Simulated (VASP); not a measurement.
# Pd (P6/mmm) in VASP: notebook

The runs below take Pd through single point, with BLYP.

All numbers are computed with VASP 6.6.1; they aren't measurements. Logs are shortened: lines on timing, memory, paths and dates and some standing lists are left out, and cuts for length are marked.

## (1) The cell of the first run

The structure is hexagonal, space group P6/mmm (No. 191). Conventional cell: a = 4.543 Å, b = 4.543 Å, c = 2.697 Å, α = 90.00°, β = 90.00°, γ = 120.00°. Pd (site symmetry 6/mmm) has 14 Pd at 2.70 to 2.95 Å within 3.6 Å. Pd (site symmetry -6m2) has 11 Pd at 2.62 to 2.95 Å within 3.5 Å.

This isn't the form of Pd at room conditions, which is fcc.

## (2) Single point, BLYP (16.06 Å³/atom)

Contents of INCAR:

```
PREC     = Accurate       # precision mode
ENCUT    = 520            # plane-wave cutoff, eV
EDIFF    = 1E-6           # SCF threshold, eV
ISMEAR   = -1             # smearing method
SIGMA    = 0.1            # smearing width, eV
LREAL    = False          # projectors in reciprocal space
LASPH    = True           # aspherical terms in the spheres
NELM     = 80             # most SCF steps
ALGO     = Normal         # electronic algorithm
ISIF     = 2              # what is computed and relaxed
LWAVE    = False          # write WAVECAR
LCHARG   = True           # write CHGCAR
GGA      = B5             # functional
ALDAX    = 1.0          
AGGAX    = 1.0          
AGGAC    = 1.0          
ALDAC    = 0.0          
LELF     = True           # ELF
LVHAR    = True         
NBANDS   = 22             # bands
```

Contents of KPOINTS:

```
regular mesh
0
Gamma
  9 9 13
```

Contents of POSCAR:

```
Pd
1.0
    4.5426926050      0.0000000000      0.0000000000
   -2.2713463025      3.9340871975      0.0000000000
    0.0000000000      0.0000000000      2.6967429074
Pd
3
Direct
    0.0000000000      1.0000000000      1.0000000000
    0.3333333333      0.6666666667      0.5000000000
    0.6666666667      0.3333333333      0.5000000000
```

Potentials or basis: VASP PAW PBE potentials, release 64 (Pd).

Command:

```sh
$ cat potpaw_PBE.64/Pd/POTCAR > POTCAR
$ mpirun -np 1 vasp_std > vasp.out
```

OUTCAR:

```text
PREC = Accurate
   ENCUT = 520
   EDIFF = 1E-6
   ISMEAR = -1
   LREAL = False
   LASPH = True
   NELM = 80
   ISIF = 2
   GGA = B5

 ion  position               nearest neighbor table
   1  0.000  0.000  0.000-   2 2.95   3 2.95   2 2.95   3 2.95   2 2.95   2 2.95   3 2.95   3 2.95
                             3 2.95   3 2.95   2 2.95   2 2.95
   2  0.333  0.667  0.500-   3 2.62   3 2.62   3 2.62   1 2.95   1 2.95   1 2.95   1 2.95   1 2.95
                             1 2.95
   3  0.667  0.333  0.500-   2 2.62   2 2.62   2 2.62   1 2.95   1 2.95   1 2.95   1 2.95   1 2.95
                             1 2.95

  LATTYP: Found a hexagonal cell.
 ALAT       =     4.5426926050
 C/A-ratio  =     0.5936441538

  Lattice vectors:

 A1 = (   4.5426926050,   0.0000000000,   0.0000000000)
 A2 = (  -2.2713463025,   3.9340871975,   0.0000000000)
 A3 = (   0.0000000000,   0.0000000000,   2.6967429074)

Analysis of symmetry for initial positions (statically):
=====================================================================
 Subroutine PRICEL returns:
 Original cell was already a primitive cell.

 Routine SETGRP: Setting up the symmetry group for a
 hexagonal supercell.

 Subroutine GETGRP returns: Found 24 space group operations
 (whereof 24 operations were pure point group operations)
 out of a pool of 24 trial point group operations.

The static configuration has the point symmetry D_6h.

Analysis of symmetry for dynamics (positions and initial velocities):
=====================================================================
 Subroutine PRICEL returns:
 Original cell was already a primitive cell.

 Routine SETGRP: Setting up the symmetry group for a
 hexagonal supercell.

 Subroutine GETGRP returns: Found 24 space group operations
 (whereof 24 operations were pure point group operations)
 out of a pool of 24 trial point group operations.

The dynamic configuration has the point symmetry D_6h.

 Subroutine INISYM returns: Found 24 space group operations
 (whereof 24 operations are pure point group operations),
 and found     1 'primitive' translations

----------------------------------------------------------------------------------------

                                     Primitive cell

  volume of cell :      48.1944

  direct lattice vectors                    reciprocal lattice vectors
     4.542692605  0.000000000  0.000000000     0.220133759  0.127094285  0.000000000
    -2.271346303  3.934087197  0.000000000     0.000000000  0.254188570  0.000000000
     0.000000000  0.000000000  2.696742907     0.000000000  0.000000000  0.370817699

  length of vectors
     4.542692605  4.542692605  2.696742907     0.254188570  0.254188570  0.370817699

  position of ions in fractional coordinates (direct lattice)
     0.000000000  0.000000000  0.000000000
     0.333333333  0.666666667  0.500000000
     0.666666667  0.333333333  0.500000000

  ion indices of the primitive-cell ions
   primitive index   ion index
                 1           1
                 2           2
                 3           3

----------------------------------------------------------------------------------------

 KPOINTS: regular mesh

Automatic generation of k-mesh.
 Grid dimensions read from file:
 generate k-points for:    9    9   13

 Generating k-lattice:

  Cartesian coordinates                     Fractional coordinates (reciprocal lattice)
     0.024459307  0.014121587  0.000000000     0.111111111  0.000000000  0.000000000
     0.000000000  0.028243174  0.000000000     0.000000000  0.111111111  0.000000000
     0.000000000  0.000000000  0.028524438     0.000000000  0.000000000  0.076923077

  Length of vectors
     0.028243174  0.028243174  0.028524438

  Shift w.r.t. Gamma in fractional coordinates (k-lattice)
     0.000000000  0.000000000  0.000000000

 Subroutine IBZKPT returns following result:
 ===========================================

 Found     84 irreducible k-points:

 Following reciprocal coordinates:
            Coordinates               Weight
  0.000000  0.000000  0.000000      1.000000
  0.111111  0.000000  0.000000      6.000000
  0.222222  0.000000  0.000000      6.000000
  0.333333  0.000000  0.000000      6.000000
  0.444444  0.000000  0.000000      6.000000
  0.111111  0.111111  0.000000      6.000000
[... 16 lines left out ...]
  0.333333  0.222222  0.076923     24.000000
  0.333333  0.333333  0.076923      4.000000
 [... further k-points ...]
   k-points           NKPTS =     84   k-points in BZ     NKDIM =     84   number of bands    NBANDS=     22
   number of dos      NEDOS =    301   number of ions     NIONS =      3
   total plane-waves  NPLWV =  25920
   dimension x,y,z NGX =    36 NGY =   36 NGZ =   20
   dimension x,y,z NGXF=    72 NGYF=   72 NGZF=   40
   ions per type =               3
   NGX,Y,Z   is equivalent  to a cutoff of  13.17, 13.17, 12.33 a.u.
   NGXF,Y,Z  is equivalent  to a cutoff of  26.35, 26.35, 24.66 a.u.
 SYSTEM =  unknown system
   PREC   = accura    normal or accurate (medium, high low for compatibility)
   ISTART =      0    job   : 0-new  1-cont  2-samecut
   ICHARG =      2    charge: 1-file 2-atom 10-const
   ISPIN  =      1    spin polarized calculation?
   LNONCOLLINEAR =      F non collinear calculations
   LSORBIT =      F    spin-orbit coupling
   LASPH  =      T    aspherical Exc in radial PAW
   ENCUT  =  520.0 eV  38.22 Ry    6.18 a.u.   8.45  8.45  5.01*2*pi/ulx,y,z
   NELM   =     80;   NELMIN=  2; NELMDL= -5     # of ELM steps
   EDIFF  = 0.1E-05   stopping-criterion for ELM
   LREAL  =      F    real-space projection
   EDIFFG = 0.1E-04   stopping-criterion for IOM
   NSW    =      0    number of steps for IOM
   IBRION =     -1    ionic relax: 0-MD 1-quasi-New 2-CG
   NFREE  =      0    steps in history (QN), initial steepest desc. (CG)
   ISIF   =      2    stress and relaxation
   ISYM   =      2    0-nonsym 1-usesym 2-fastsym
   POTIM  = 0.5000    time-step for ionic-motion
   TEBEG  =    0.0;   TEEND  =   0.0 temperature during run
   PSTRESS=    0.0 pullay stress
   NELECT =      30.0000    total number of electrons
   NUPDOWN=      -1.0000    fix difference up-down
   EMIN   =  10.00;   EMAX   =-10.00  energy-range for DOS
   EFERMI =   0.00;   METHOD = LEGACY
   ISMEAR =    -1;   SIGMA  =   0.10  broadening in eV -4-tet -1-fermi 0-gaus
   EFERMI_NEDOS =   21; number of points for ismear=-14 and -15
   IALGO  =     38    algorithm
   IMIX   =      4    mixing-type and parameters
     AMIX     =   0.40;   BMIX     =  1.00
     AMIX_MAG =   1.60;   BMIX_MAG =  1.00
  volume/ion in A,a.u.               =      16.06       108.41
  Fermi-wavevector in a.u.,A,eV,Ry     =   1.397815  2.641487 26.584235  1.953886
  Thomas-Fermi vector in A             =   2.521034
   LORBIT       =      0    0 simple, 1 ext, 2 COOP (PROOUT), +10 PAW based schemes
   GGA     = B5    functional components
   LHFCALC =     F    Hartree Fock is set to
   AEXX    =    0.0000 exact exchange contribution
   IVDW    =     0    specifies the selected vdW correction
   LEPSILON=     F    determine dielectric tensor
   LRPA    =     F    only Hartree local field effects (RPA)
 non-spin polarized calculation
  energy-cutoff  :      520.00
  volume of cell :       48.19
 maximum number of plane-waves:      1318
 NGX is ok and might be reduce to    36

 number of electron      30.0000001 magnetization

 Free energy of the ion-electron system (eV)
  ---------------------------------------------------
  ext. energy  EPLUGINS =         0.00000000
  ---------------------------------------------------
  free energy    TOTEN  =       -12.95935055 eV

  energy without entropy =      -12.77349117  energy(sigma->0) =      -12.86642086

 E-fermi :   8.9531     XC(G=0): -12.0236

 val. band max:        8.9467410806   @ k =   0.2222   0.1111   0.3846
 cond. band min:       8.9535705854   @ k =   0.3333   0.3333   0.3846
 fundamental gap:      0.0068295048
 Fermi energy:         8.9530834048

 k-point     1 :       0.0000    0.0000    0.0000
  band No.  band energies     occupation
      1       2.5703      2.00000
      2       4.3458      2.00000
      3       5.6647      2.00000
      4       6.0259      2.00000
      5       6.0991      2.00000
      6       6.0991      2.00000
[... 14 lines left out ...]
     21      16.6080      0.00000
     22      16.9188      0.00000

 k-point     2 :       0.1111    0.0000    0.0000
  band No.  band energies     occupation
      1       2.7150      2.00000
      2       4.3886      2.00000
      3       5.5224      2.00000
      4       5.6643      2.00000
      5       5.7810      2.00000
      6       6.0153      2.00000
[... 14 lines left out ...]
     21      17.9167      0.00000
     22      18.6429      0.00000

 k-point     3 :       0.2222    0.0000    0.0000
  band No.  band energies     occupation
      1       3.1288      2.00000
      2       4.4925      2.00000
      3       5.0476      2.00000
      4       5.4759      2.00000
      5       5.5842      2.00000
      6       5.9259      2.00000
[... 14 lines left out ...]
     21      19.6288      0.00000
     22      20.8653      0.00000

 k-point     4 :       0.3333    0.0000    0.0000
  band No.  band energies     occupation
      1       3.7361      2.00000
      2       4.4571      2.00000
      3       4.8570      2.00000
      4       5.2942      2.00000
      5       5.5124      2.00000
      6       5.7681      2.00000
[... 14 lines left out ...]
     21      21.3652      0.00000
     22      22.8696      0.00000

 k-point     5 :       0.4444    0.0000    0.0000
  band No.  band energies     occupation
      1       4.2018      2.00000
      2       4.4609      2.00000
      3       4.8585      2.00000
      4       5.2360      2.00000
      5       5.5122      2.00000
      6       5.5341      2.00000
[... 417 lines left out ...]
 k-point    22 :       0.2222    0.2222    0.0769
  band No.  band energies     occupation
      1       4.0848      2.00000
      2       4.5691      2.00000
      3       4.8886      2.00000
      4       5.1008      2.00000
      5       5.5531      2.00000
      6       5.9438      2.00000
[... 14 lines left out ...]
     21      23.6364      0.00000
     22      23.6912      0.00000

 k-point    23 :       0.3333    0.2222    0.0769
  band No.  band energies     occupation
      1       4.2275      2.00000
      2       4.6497      2.00000
      3       4.7867      2.00000
      4       5.3033      2.00000
      5       5.4566      2.00000
      6       5.8330      2.00000
[... 14 lines left out ...]
     21      22.5650      0.00000
     22      25.0734      0.00000

 k-point    24 :       0.3333    0.3333    0.0769
  band No.  band energies     occupation
      1       4.1839      2.00000
      2       4.7265      2.00000
      3       4.7265      2.00000
      4       5.4012      2.00000
      5       5.4012      2.00000
      6       5.8019      2.00000
[... 14 lines left out ...]
     21      20.4982      0.00000
     22      25.7687      0.00000

 [... further k-points ...]
[... 5 lines left out ...]
  --------------------------------------------------------------------------------------
  -------------------------------------------------------------------------------------
  Total        1.8360657      1.8360657      1.9079162      0.0000000      0.0000000      0.0000000
  in kB       61.0382273     61.0382273     63.4268295      0.0000000      0.0000000      0.0000000
  external PRESSURE =      61.8344280 kB  Pullay stress =       0.0000000 kB

 VOLUME and BASIS-vectors are now :
 -----------------------------------------------------------------------------
  energy-cutoff  :      520.00
  volume of cell :       48.19
      direct lattice vectors                 reciprocal lattice vectors
     4.542692605  0.000000000  0.000000000     0.220133759  0.127094285  0.000000000
    -2.271346303  3.934087197  0.000000000     0.000000000  0.254188570  0.000000000
     0.000000000  0.000000000  2.696742907     0.000000000  0.000000000  0.370817699

 POSITION                                       TOTAL-FORCE (eV/Angst)
 -----------------------------------------------------------------------------------
      0.00000      0.00000      0.00000         0.000000      0.000000      0.000000
     -0.00000      2.62272      1.34837        -0.000000     -0.000000     -0.000000
      2.27135      1.31136      1.34837        -0.000000      0.000000      0.000000
 -----------------------------------------------------------------------------------
    total drift:                                0.000000      0.000000     -0.000000

  FREE ENERGIE OF THE ION-ELECTRON SYSTEM (eV)
  ---------------------------------------------------
  free  energy   TOTEN  =       -12.9593505491 eV

  energy  without entropy=      -12.7734911694  energy(sigma->0) =      -12.86642086
```

It took 2.1 min on 1 thread of Intel Xeon 8259CL, shared host; peak memory 0.21 GiB.

What came out:

| Property | Result |
| --- | --- |
| Free energy | -12.9594 eV |
| Pressure | 6.2 GPa |
| Band gap on the k mesh | zero (bands 15 and 16 overlap by 0.81 eV) |

Stress tensor (GPa, compression positive):
```
6.10 0.00 0.00
0.00 6.10 0.00
0.00 0.00 6.34
```

Caveat: the cell stands under pressure; the PAW data sets were made with another functional, which shifts forces and pressure a little.

## (3) Single point, BLYP (16.73 Å³/atom)

This run uses another cell than the first one, of 16.73 Å³/atom.

Contents of INCAR:

```
SYSTEM = Pd
PREC     = Accurate       ! precision mode
ENCUT    = 520            ! plane-wave cutoff, eV
EDIFF    = 1E-6           ! SCF threshold, eV
ISMEAR   = -1             ! smearing method
SIGMA    = 0.1            ! smearing width, eV
LREAL    = .FALSE.        ! projectors in reciprocal space
LASPH    = .TRUE.         ! aspherical terms in the spheres
NELM     = 60             ! most SCF steps
ALGO     = Normal         ! electronic algorithm
ISIF     = 2              ! what is computed and relaxed
LWAVE    = .FALSE.        ! write WAVECAR
LCHARG   = .TRUE.         ! write CHGCAR
GGA      = B5             ! functional
ALDAX    = 1.0          
AGGAX    = 1.0          
AGGAC    = 1.0          
ALDAC    = 0.0          
LELF     = .TRUE.         ! ELF
LVHAR    = .TRUE.       
NBANDS   = 22             ! bands
```

Contents of KPOINTS:

```
Automatic mesh
0
G
  9 9 13
  0 0 0
```

Contents of POSCAR:

```
Pd
1.0
    4.6049290045      0.0000000000      0.0000000000
   -2.3024645023      3.9879855005      0.0000000000
    0.0000000000      0.0000000000      2.7336891822
Pd
3
Direct
    0.0000000000      1.0000000000      1.0000000000
    0.3333333333      0.6666666667      0.5000000000
    0.6666666667      0.3333333333      0.5000000000
```

Potentials or basis: VASP PAW PBE potentials, release 64 (Pd).

Command:

```sh
$ cat potpaw_PBE.64/Pd/POTCAR > POTCAR
$ mpirun -np 1 vasp_std > vasp.out
```

Wall time 2.1 min (1 thread of Intel Xeon 8259CL, shared host); peak memory 0.21 GiB.

Results (log left out):

```yaml
Free_energy: -12.9997 eV
Pressure: 0.3 GPa
Band_gap_on_the_k_mesh: zero (bands 15 and 16 overlap by 0.76 eV)
```

Stress tensor (GPa, compression positive):
```
0.29 0.00 0.00
0.00 0.29 0.00
0.00 0.00 0.46
```

Levels at points of the mesh, in eV from the Fermi level:
```tsv
k point	band 11	band 12	band 13	band 14	band 15	band 16	band 17	band 18	band 19	band 20
(0.00, 0.00, 0.00)	-1.35	-1.35	-1.23	-1.23	0.06	0.06	7.09	7.09	7.14	7.14
```

Caveat: the PAW data sets were made with another functional, which shifts forces and pressure a little.

## (4) Single point, BLYP (17.40 Å³/atom)

This run uses another cell than the first one, of 17.40 Å³/atom.

Contents of INCAR:

```
SYSTEM = Pd
PREC = Accurate ; ENCUT = 520
EDIFF = 1E-6 ; ISMEAR = -1
SIGMA = 0.1 ; LREAL = .False.
LASPH = .True. ; NELM = 60
ALGO = Normal ; ISIF = 2
LWAVE = .False. ; LCHARG = .False.
GGA = B5 ; ALDAX = 1.0
AGGAX = 1.0 ; AGGAC = 1.0
ALDAC = 0.0 ; NBANDS = 22
```

Contents of KPOINTS:

```
Automatic mesh
0
Gamma
  9 9 13
  0 0 0
```

Contents of POSCAR:

```
Pd
1.0
    4.6655271249      0.0000000000      0.0000000000
   -2.3327635625      4.0404650122      0.0000000000
    0.0000000000      0.0000000000      2.7696629020
Pd
3
Direct
    0.0000000000      1.0000000000      1.0000000000
    0.3333333333      0.6666666667      0.5000000000
    0.6666666667      0.3333333333      0.5000000000
```

Command:

```sh
$ cat potpaw_PBE.64/Pd/POTCAR > POTCAR
$ mpirun -np 1 vasp_std > vasp.out
```

Run time: 2.3 min. Hardware: 1 thread of Intel Xeon 8259CL, shared host; peak memory 0.22 GiB.

It converged, with:

* Free energy: -12.9758 eV
* Pressure: -4.1 GPa
* Band gap on the k mesh: zero (bands 15 and 16 overlap by 0.71 eV)

Stress tensor (GPa, compression positive):
```
-4.18  0.00  0.00
 0.00 -4.18  0.00
 0.00  0.00 -4.07
```

Levels at points of the mesh, in eV from the Fermi level:
```csv
k point,band 13,band 14,band 15,band 16,band 17,band 18
"(0.00, 0.00, 0.00)",-1.16,-1.16,0.05,0.05,6.92,6.92
```

Caveat: the cell stands under tension; the PAW data sets were made with another functional, which shifts forces and pressure a little.

## (5) Overview

| cell | gap on the mesh (eV) | pressure (GPa) |
| --- | --- | --- |
| a = 4.543, b = 4.543, c = 2.697 Å, angles 90.0, 90.0, 120.0°, 3 atoms | none | 6.2 |
| a = 4.605, b = 4.605, c = 2.734 Å, angles 90.0, 90.0, 120.0°, 3 atoms | none | 0.3 |
| a = 4.666, b = 4.666, c = 2.770 Å, angles 90.0, 90.0, 120.0°, 3 atoms | none | -4.1 |

Alike in all rows: task single point; level BLYP; potentials or basis VASP PAW PBE potentials, release 64 (Pd); no spin polarisation; k mesh 9 × 9 × 13; cutoff (eV) 520; smearing fermi-dirac 0.1 eV.

Caveats: the PAW data sets were made with another functional, which shifts forces and pressure a little; the cell stands under pressure (at least some runs); the cell stands under tension (at least some runs).

Absolute energies hang on the potentials; compare differences alone.
